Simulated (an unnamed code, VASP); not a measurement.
One calculation of Zn, two programs

```xyz
2
Lattice="-1.8550 1.5526 1.2452 1.5526 -1.8550 1.2452 3.1454 3.1454 -1.7991" Properties=species:S:1:pos:R:3 pbc="T T T"
Zn    1.4587    4.5296   -0.5540
Zn    0.4012    2.4417    0.3456
```

Alike in both runs: task single point; functional LDA; k mesh 17 × 17 × 9; occupations fermi-dirac, width 0.1 eV; no spin polarisation.

|  | VASP | unnamed code |
| --- | --- | --- |
| version | VASP 6.6.1 | unnamed code |
| potentials or method | VASP PAW LDA potentials, release 64 (Zn) | plane waves (420 eV) with PAW, scalar-relativistic |
| plane-wave cutoff (eV) | 520 | 420 |
| valence electrons in the cell | 24 | 24 |

|  | VASP | unnamed code | unnamed code less VASP |
| --- | --- | --- | --- |
| pressure (GPa) | 11.6 | 10.7 | -0.95 |
| traceless stress, the component that is largest in VASP (GPa) | 3.20 | 3.09 | -0.114 |

The unnamed code warns that its potentials were made for another functional, while VASP's fit it. LDA's correlation is that of Perdew and Zunger in VASP and of Perdew and Wang (1992) in the unnamed code.

Time and hardware:

|  | VASP | unnamed code |
| --- | --- | --- |
| wall time | not given | 5.9 s |
| run on | 1 core | 2 threads |
| processor | Intel Xeon Platinum 8488C (Sapphire Rapids) | Intel Xeon Platinum 8375C (Ice Lake) |
| launch command | `mpirun -np 1 vasp_std > vasp.out` | not recorded |

Each run was timed once on a host shared with other jobs, which can slow it. A time includes anything else that the run computed. The unnamed code was a development build. These times show the scale of the cost.
